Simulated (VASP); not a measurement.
# Si3Ge3N8 (Pm) in VASP: single point with PBE

Aim: the single point of Si3Ge3N8 with PBE.

All numbers are computed with VASP 6.6.1; they aren't measurements. Logs are shortened: lines on timing, memory, paths and dates and some standing lists are left out, and cuts for length are marked.

### Step 1. The cell of the first run

The structure is monoclinic, space group Pm (No. 6). The conventional cell has a = 7.877 Å, b = 3.019 Å, c = 7.905 Å, α = 90.00°, β = 119.85°, γ = 90.00°. Within 2.3 Å of Si (site symmetry m) lie 4 N at 1.76 to 1.79 Å. Si (site symmetry m) has 4 N at 1.76 to 1.78 Å within 2.3 Å. Si (site symmetry m) has 4 N at 1.74 to 1.79 Å within 2.3 Å. Within 2.4 Å of Ge (site symmetry m) lie 4 N at 1.82 to 1.87 Å. Ge (site symmetry m) has 4 N at 1.83 to 1.84 Å within 2.4 Å. Ge (site symmetry m) has 4 N at 1.81 to 1.84 Å within 2.4 Å. Within 2.3 Å of N (site symmetry m) lie 1 Si at 1.76 Å and 2 Ge at 1.84 Å. Within 2.3 Å of N (site symmetry m) lie 2 Si at 1.75 to 1.76 Å and 1 Ge at 1.84 Å.

### Step 2. Single point, PBE

Contents of INCAR:

```
ALGO = Normal ; EDIFF = 1E-6
ENCUT = 520 ; GGA = PE
ISIF = 2 ; ISMEAR = -1
LASPH = T ; LCHARG = T
LELF = T ; LREAL = F
LVHAR = T ; LWAVE = F
NBANDS = 60 ; NELM = 100
PREC = Accurate ; SIGMA = 0.02
```

Contents of KPOINTS:

```
k-points
0
Gamma
  4 8 4
```

Contents of POSCAR:

```
Si3Ge3N8
1.0
    7.9083536285      0.0000000000      0.0164591380
    0.0000000000      3.0192070932      0.0000000000
   -3.9399227826      0.0000000000      6.8205814102
Si Ge N
3 3 8
Direct
    0.5974809446      0.5000000000      0.8277269379
    0.8224567412      0.0000000000      0.2293400332
    0.7643158309      0.0000000000      0.5945347320
    0.2280724284      0.5000000000      0.4040577623
    0.1691853189      0.5000000000      0.7646208939
    0.4140828308      0.0000000000      0.1756716406
    0.3433093921      0.5000000000      0.6732123721
    0.6791896684      0.0000000000      0.3423704010
    0.6974449375      0.5000000000      0.6687159324
    0.6727533239      0.0000000000      0.9695655157
    0.0174026838      0.0000000000      0.6998037438
    0.9572050737      0.5000000000      0.2952515079
    0.2979314570      0.0000000000      0.3264468754
    0.3391693690      0.5000000000      0.0286816517
```

Potentials or basis: VASP PAW PBE potentials, release 64 (Si, Ge_d, N).

Launch:

```bash
$ cat potpaw_PBE.64/Si/POTCAR potpaw_PBE.64/Ge_d/POTCAR potpaw_PBE.64/N/POTCAR > POTCAR
$ mpirun -np 1 vasp_std > vasp.out
```

OUTCAR:

```text
EDIFF = 1E-6
   ENCUT = 520
   GGA = PE
   ISIF = 2
   ISMEAR = -1
   LASPH = T
   LREAL = F
   NELM = 100
   PREC = Accurate

 ion  position               nearest neighbor table
   1  0.597  0.500  0.828-   7 1.76   9 1.78  10 1.79  10 1.79   3 3.13   3 3.13   2 3.14   2 3.14

   2  0.822  0.000  0.229-   8 1.76  12 1.77  12 1.77  10 1.78   3 3.13   1 3.14   1 3.14
   3  0.764  0.000  0.595-  11 1.74   8 1.75   9 1.79   9 1.79   2 3.13   1 3.13   1 3.13
   4  0.228  0.500  0.404-  13 1.82  13 1.82   7 1.84  12 1.87
   5  0.169  0.500  0.765-  14 1.83  11 1.84  11 1.84   7 1.84
   6  0.414  0.000  0.176-  14 1.81  14 1.81  13 1.83   8 1.84
   7  0.343  0.500  0.673-   1 1.76   4 1.84   5 1.84
   8  0.679  0.000  0.342-   3 1.75   2 1.76   6 1.84
   9  0.697  0.500  0.669-   1 1.78   3 1.79   3 1.79
  10  0.673  0.000  0.970-   2 1.78   1 1.79   1 1.79
  11  0.017  0.000  0.700-   3 1.74   5 1.84   5 1.84
  12  0.957  0.500  0.295-   2 1.77   2 1.77   4 1.87
  13  0.298  0.000  0.326-   4 1.82   4 1.82   6 1.83
  14  0.339  0.500  0.029-   6 1.81   6 1.81   5 1.83

  LATTYP: Found a simple monoclinic cell.
 ALAT       =     7.8767583628
 B/A-ratio  =     0.3833057908
 C/A-ratio  =     1.0036219098
 COS(beta)  =    -0.4978040379

  Lattice vectors:

 A1 = (  -3.9399227826,   0.0000000000,   6.8205814102)
 A2 = (   0.0000000000,   3.0192070932,   0.0000000000)
 A3 = (  -3.9684308459,   0.0000000000,  -6.8370405482)

Analysis of symmetry for initial positions (statically):
=====================================================================
 Subroutine PRICEL returns:
 Original cell was already a primitive cell.

 Routine SETGRP: Setting up the symmetry group for a
 simple monoclinic supercell.

 Subroutine GETGRP returns: Found  2 space group operations
 (whereof  2 operations were pure point group operations)
 out of a pool of  4 trial point group operations.

The static configuration has the point symmetry C_1h.

Analysis of symmetry for dynamics (positions and initial velocities):
=====================================================================
 Subroutine PRICEL returns:
 Original cell was already a primitive cell.

 Routine SETGRP: Setting up the symmetry group for a
 simple monoclinic supercell.

 Subroutine GETGRP returns: Found  2 space group operations
 (whereof  2 operations were pure point group operations)
 out of a pool of  4 trial point group operations.

The dynamic configuration has the point symmetry C_1h.

 Subroutine INISYM returns: Found  2 space group operations
 (whereof  2 operations are pure point group operations),
 and found     1 'primitive' translations

----------------------------------------------------------------------------------------

                                     Primitive cell

  volume of cell :     163.0505

  direct lattice vectors                    reciprocal lattice vectors
     7.908353628  0.000000000  0.016459138     0.126296731  0.000000000  0.072955565
     0.000000000  3.019207093  0.000000000     0.000000000  0.331212788  0.000000000
    -3.939922783  0.000000000  6.820581410    -0.000304774  0.000000000  0.146439014

  length of vectors
     7.908370756  3.019207093  7.876758363     0.145853964  0.331212788  0.146439331

  position of ions in fractional coordinates (direct lattice)
     0.597480945  0.500000000  0.827726938
     0.822456741  0.000000000  0.229340033
     0.764315831  0.000000000  0.594534732
     0.228072428  0.500000000  0.404057762
     0.169185319  0.500000000  0.764620894
     0.414082831  0.000000000  0.175671641
     0.343309392  0.500000000  0.673212372
     0.679189668  0.000000000  0.342370401
     0.697444938  0.500000000  0.668715932
     0.672753324  0.000000000  0.969565516
     0.017402684  0.000000000  0.699803744
     0.957205074  0.500000000  0.295251508
     0.297931457  0.000000000  0.326446875
     0.339169369  0.500000000  0.028681652

  ion indices of the primitive-cell ions
   primitive index   ion index
                 1           1
                 2           2
                 3           3
                 4           4
                 5           5
                 6           6
                 7           7
                 8           8
                 9           9
                10          10
                11          11
                12          12
                13          13
                14          14

----------------------------------------------------------------------------------------

 KPOINTS: k-points

Automatic generation of k-mesh.
 Grid dimensions read from file:
 generate k-points for:    4    8    4

 Generating k-lattice:

  Cartesian coordinates                     Fractional coordinates (reciprocal lattice)
     0.031574183  0.000000000  0.018238891     0.250000000  0.000000000  0.000000000
     0.000000000  0.041401599  0.000000000     0.000000000  0.125000000  0.000000000
    -0.000076193  0.000000000  0.036609753    -0.000000000  0.000000000  0.250000000

  Length of vectors
     0.036463491  0.041401599  0.036609833

  Shift w.r.t. Gamma in fractional coordinates (k-lattice)
     0.000000000  0.000000000  0.000000000

 Subroutine IBZKPT returns following result:
 ===========================================

 Found     50 irreducible k-points:

 Following reciprocal coordinates:
            Coordinates               Weight
  0.000000  0.000000  0.000000      1.000000
  0.250000  0.000000  0.000000      2.000000
  0.500000  0.000000  0.000000      1.000000
  0.000000  0.125000  0.000000      2.000000
  0.250000  0.125000  0.000000      4.000000
  0.500000  0.125000  0.000000      2.000000
[... 16 lines left out ...]
 -0.250000  0.125000  0.250000      4.000000
  0.000000  0.250000  0.250000      4.000000
 [... further k-points ...]
   k-points           NKPTS =     50   k-points in BZ     NKDIM =     50   number of bands    NBANDS=     60
   number of dos      NEDOS =    301   number of ions     NIONS =     14
   total plane-waves  NPLWV =  86400
   dimension x,y,z NGX =    60 NGY =   24 NGZ =   60
   dimension x,y,z NGXF=   120 NGYF=   48 NGZF=  120
   ions per type =               3   3   8
   NGX,Y,Z   is equivalent  to a cutoff of  12.61, 13.22, 12.66 a.u.
   NGXF,Y,Z  is equivalent  to a cutoff of  25.23, 26.43, 25.33 a.u.
 SYSTEM =  unknown system
   PREC   = accura    normal or accurate (medium, high low for compatibility)
   ISTART =      0    job   : 0-new  1-cont  2-samecut
   ICHARG =      2    charge: 1-file 2-atom 10-const
   ISPIN  =      1    spin polarized calculation?
   LNONCOLLINEAR =      F non collinear calculations
   LSORBIT =      F    spin-orbit coupling
   LASPH  =      T    aspherical Exc in radial PAW
   ENCUT  =  520.0 eV  38.22 Ry    6.18 a.u.  14.70  5.61 14.65*2*pi/ulx,y,z
   NELM   =    100;   NELMIN=  2; NELMDL= -5     # of ELM steps
   EDIFF  = 0.1E-05   stopping-criterion for ELM
   LREAL  =      F    real-space projection
   EDIFFG = 0.1E-04   stopping-criterion for IOM
   NSW    =      0    number of steps for IOM
   IBRION =     -1    ionic relax: 0-MD 1-quasi-New 2-CG
   NFREE  =      0    steps in history (QN), initial steepest desc. (CG)
   ISIF   =      2    stress and relaxation
   ISYM   =      2    0-nonsym 1-usesym 2-fastsym
   POTIM  = 0.5000    time-step for ionic-motion
   TEBEG  =    0.0;   TEEND  =   0.0 temperature during run
   PSTRESS=    0.0 pullay stress
   NELECT =      94.0000    total number of electrons
   NUPDOWN=      -1.0000    fix difference up-down
   EMIN   =  10.00;   EMAX   =-10.00  energy-range for DOS
   EFERMI =   0.00;   METHOD = LEGACY
   ISMEAR =    -1;   SIGMA  =   0.02  broadening in eV -4-tet -1-fermi 0-gaus
   EFERMI_NEDOS =   21; number of points for ismear=-14 and -15
   IALGO  =     38    algorithm
   IMIX   =      4    mixing-type and parameters
     AMIX     =   0.40;   BMIX     =  1.00
     AMIX_MAG =   1.60;   BMIX_MAG =  1.00
  volume/ion in A,a.u.               =      11.65        78.59
  Fermi-wavevector in a.u.,A,eV,Ry     =   1.362522  2.574792 25.258740  1.856465
  Thomas-Fermi vector in A             =   2.489004
   LORBIT       =      0    0 simple, 1 ext, 2 COOP (PROOUT), +10 PAW based schemes
   GGA     = PE    functional components
   LHFCALC =     F    Hartree Fock is set to
   AEXX    =    0.0000 exact exchange contribution
   IVDW    =     0    specifies the selected vdW correction
   LEPSILON=     F    determine dielectric tensor
   LRPA    =     F    only Hartree local field effects (RPA)
 non-spin polarized calculation
  energy-cutoff  :      520.00
  volume of cell :      163.05
 maximum number of plane-waves:      4421
 NGX is ok and might be reduce to    60
   NGX = 29   NGY = 11   NGZ = 29

 number of electron      93.9999980 magnetization

 Free energy of the ion-electron system (eV)
  ---------------------------------------------------
  ext. energy  EPLUGINS =         0.00000000
  ---------------------------------------------------
  free energy    TOTEN  =      -103.98115569 eV

  energy without entropy =     -103.98115569  energy(sigma->0) =     -103.98115569

 E-fermi :   6.0268     XC(G=0): -10.7316

 val. band max:        5.6081013069   @ k =   0.0000   0.1250   0.0000
 cond. band min:       8.7011617116   @ k =   0.0000   0.0000   0.0000
 fundamental gap:      3.0930604047
 Fermi energy:         6.0267522611

 k-point     1 :       0.0000    0.0000    0.0000
  band No.  band energies     occupation
      1     -18.8644      2.00000
      2     -18.8137      2.00000
      3     -18.7794      2.00000
      4     -18.7312      2.00000
      5     -18.7144      2.00000
      6     -18.6985      2.00000
[... 1477 lines left out ...]
     58      13.0815      0.00000
     59      13.4829      0.00000

 [... further k-points ...]

 [bands above 59 left out]

------------------------ aborting loop because EDIFF is reached ----------------------------------------

  FORCE on cell =-STRESS in cart. coord.  units (eV):
  Direction    XX          YY          ZZ          XY          YZ          ZX
  --------------------------------------------------------------------------------------
  -------------------------------------------------------------------------------------
  Total       -0.4239258     -0.5267777     -0.4310620      0.0000000      0.0000000      0.0055085
  in kB       -4.1656066     -5.1762562     -4.2357291      0.0000000      0.0000000      0.0541280
  external PRESSURE =      -4.5258640 kB  Pullay stress =       0.0000000 kB

 VOLUME and BASIS-vectors are now :
 -----------------------------------------------------------------------------
  energy-cutoff  :      520.00
  volume of cell :      163.05
      direct lattice vectors                 reciprocal lattice vectors
     7.908353628  0.000000000  0.016459138     0.126296731  0.000000000  0.072955565
     0.000000000  3.019207093  0.000000000     0.000000000  0.331212788  0.000000000
    -3.939922783  0.000000000  6.820581410    -0.000304774  0.000000000  0.146439014

 POSITION                                       TOTAL-FORCE (eV/Angst)
 -----------------------------------------------------------------------------------
      1.46391      1.50960      5.65541        -0.002410      0.000000     -0.004505
      5.60070      0.00000      1.57777        -0.004170      0.000000     -0.000054
      3.70206      0.00000      4.06765         0.007573      0.000000     -0.001586
      0.21172      1.50960      2.75966         0.020694      0.000000     -0.005119
     -1.67457      1.50960      5.21794         0.001132      0.000000      0.016283
      2.58258      0.00000      1.20500        -0.009382      0.000000     -0.007496
      0.06261      1.50960      4.59735        -0.023312      0.000000     -0.017242
      4.02236      0.00000      2.34634        -0.021151      0.000000     -0.015985
      2.88095      1.50960      4.57251         0.000231      0.000000      0.003015
      1.50036      0.00000      6.62407         0.003371      0.000000      0.004008
     -2.61955      0.00000      4.77335         0.026854      0.000000      0.011733
      6.40665      1.50960      2.02954         0.017151      0.000000      0.003874
      1.06997      0.00000      2.23146        -0.009519      0.000000      0.002355
      2.56927      1.50960      0.20121        -0.007064      0.000000      0.010717
 -----------------------------------------------------------------------------------
    total drift:                                0.000433      0.000000     -0.000247

  FREE ENERGIE OF THE ION-ELECTRON SYSTEM (eV)
  ---------------------------------------------------
  free  energy   TOTEN  =      -103.9811556943 eV

  energy  without entropy=     -103.9811556943  energy(sigma->0) =     -103.98115569
```

Wall time 17 min (1 thread of AMD EPYC 7R43 (Zen 3), shared host); peak memory 0.46 GiB.

What came out:

```
Free energy            : -103.9812 eV
Pressure               : -0.5 GPa
Largest force          : 0.029 eV/Å
Band gap on the k mesh : 3.09 eV (least direct gap 3.14 eV)
```

Forces on the atoms (eV/Å):
```
Si  -0.002  0.000 -0.005
Si  -0.004  0.000  0.000
Si   0.008  0.000 -0.002
Ge   0.021  0.000 -0.005
Ge   0.001  0.000  0.016
Ge  -0.009  0.000 -0.007
N   -0.023  0.000 -0.017
N   -0.021  0.000 -0.016
N    0.000  0.000  0.003
N    0.003  0.000  0.004
N    0.027  0.000  0.012
N    0.017  0.000  0.004
N   -0.010  0.000  0.002
N   -0.007  0.000  0.011
```

Stress tensor (GPa, compression positive):
```
-0.42  0.00  0.01
 0.00 -0.52  0.00
 0.01  0.00 -0.42
```

Levels at points of the mesh, in eV from the valence-band top:
```
           k point  band 44  band 45  band 46  band 47  band 48  band 49  band 50  band 51
(0.00, 0.00, 0.00)    -0.78    -0.39    -0.33    -0.05     3.09     3.89     4.05     4.23
(0.50, 0.00, 0.00)    -1.23    -0.50    -0.23    -0.08     3.65     4.20     4.39     4.45
(0.00, 0.50, 0.00)    -1.30    -1.24    -1.12    -1.11     4.29     4.41     4.49     4.64
(0.50, 0.50, 0.00)    -1.29    -1.16    -0.89    -0.86     4.17     4.29     4.94     5.55
(0.00, 0.00, 0.50)    -1.15    -0.62    -0.22    -0.08     3.74     4.22     4.25     4.36
(0.50, 0.00, 0.50)    -1.19    -0.58    -0.25    -0.06     3.71     4.12     4.30     4.51
(0.00, 0.50, 0.50)    -1.27    -1.11    -0.95    -0.84     4.07     4.38     5.15     5.57
(0.50, 0.50, 0.50)    -1.22    -1.16    -0.91    -0.82     4.01     4.43     5.06     5.43
```
